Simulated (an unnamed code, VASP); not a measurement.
# One calculation of BiB2P, two programs

File POSCAR:

```
BiB2P
1.0
    3.4654865055      0.0000000000      0.0000000000
    0.0000000000      3.4654865055      0.0000000000
    0.0000000000      0.0000000000      5.0335971825
P B Bi
1 2 1
Direct
    0.0000000000      0.0000000000      0.0000000000
    0.0000000000      0.5000000000      0.7953522909
    0.5000000000      0.0000000000      0.2046477091
    0.5000000000      0.5000000000      0.5000000000
```

Contents of INCAR.step1:

```
SYSTEM = BiB2P
PREC = Accurate
ENCUT = 520
ISMEAR = -1
SIGMA = 0.02
LREAL = .FALSE.
LASPH = .TRUE.
NELM = 100
NBANDS = 21
GGA = PE
ALGO = Normal
EDIFF = 1E-4
LWAVE = .TRUE.
LCHARG = .FALSE.
```

The input INCAR.step2:

```
SYSTEM = BiB2P
PREC = Accurate
ENCUT = 520
EDIFF = 1E-6
ISMEAR = -1
SIGMA = 0.02
LREAL = .FALSE.
LASPH = .TRUE.
NELM = 100
ALGO = Normal
ISIF = 2
LWAVE = .FALSE.
LCHARG = .TRUE.
METAGGA = R2SCAN
LMIXTAU = .TRUE.
LELF = .TRUE.
LVHAR = .TRUE.
NBANDS = 21
ISTART = 1
```

File KPOINTS:

```
regular mesh
0
G
  6 6 4
  0 0 0
```

Input for the unnamed code:

```yaml
crystal:
  lattice:
    - [3.4654865055, 0.0, 0.0]
    - [0.0, 3.4654865055, 0.0]
    - [0.0, 0.0, 5.0335971825]
  atoms:
    - { symbol: P, position: [0.0, 0.0, 0.0] }
    - { symbol: B, position: [0.0, 0.5, 0.7953522909] }
    - { symbol: Bi, position: [0.5, 0.5, 0.5] }
    - { symbol: B, position: [0.5, 0.0, 0.2046477091] }
kpoints:
  mp_grid: { grid: [6, 6, 4] }
hamiltonian:
  xc: r2scan
scf:
  occupations: { method: fermi_dirac, width: 0.02 }
  n_extra_bands: 5
output:
  forces: true
  stress: true
  eigenvalues: true
```

Alike in both runs: task single point; functional r2SCAN; k mesh 6 × 6 × 4; occupations fermi-dirac, width 0.02 eV; no spin polarisation.

|  | VASP | unnamed code |
| --- | --- | --- |
| version | VASP 6.6.1 | unnamed code |
| potentials or method | VASP PAW PBE potentials, release 64 (P, B, Bi_d) | plane waves, PAW |
| plane-wave cutoff (eV) | 520 | 500 |
| valence electrons in the cell | 26 | 26 |

The unnamed code gave:

```
pressure (GPa)                     : 3.9
rms of the force components (eV/Å) : 0.027
```

Problem. What did VASP give for the same quantities?

Solution. Pressure (GPa): 3.7; rms of the force components (eV/Å): 0.032.

VASP's potentials were made for PBE, not for r2SCAN.

Spin-orbit coupling is off throughout.

Time and hardware:

|  | unnamed code | VASP |
| --- | --- | --- |
| wall time | 4.8 s | not given |
| run on | 2 threads | 1 core |
| processor | Intel Xeon Platinum 8375C (Ice Lake) | Intel Xeon 6975P-C (Granite Rapids) |
| launch command | `dft run input.yaml --threads 2 --pin off --max-ram 2764MiB --backend cpu --events-out ev --progress --plain --runs-dir out` | `mpirun -np 1 vasp_std > vasp.out` |

Each run was timed once on a shared host, so it is rough. A run may also have computed things that aren't shown. The unnamed code was a development build.
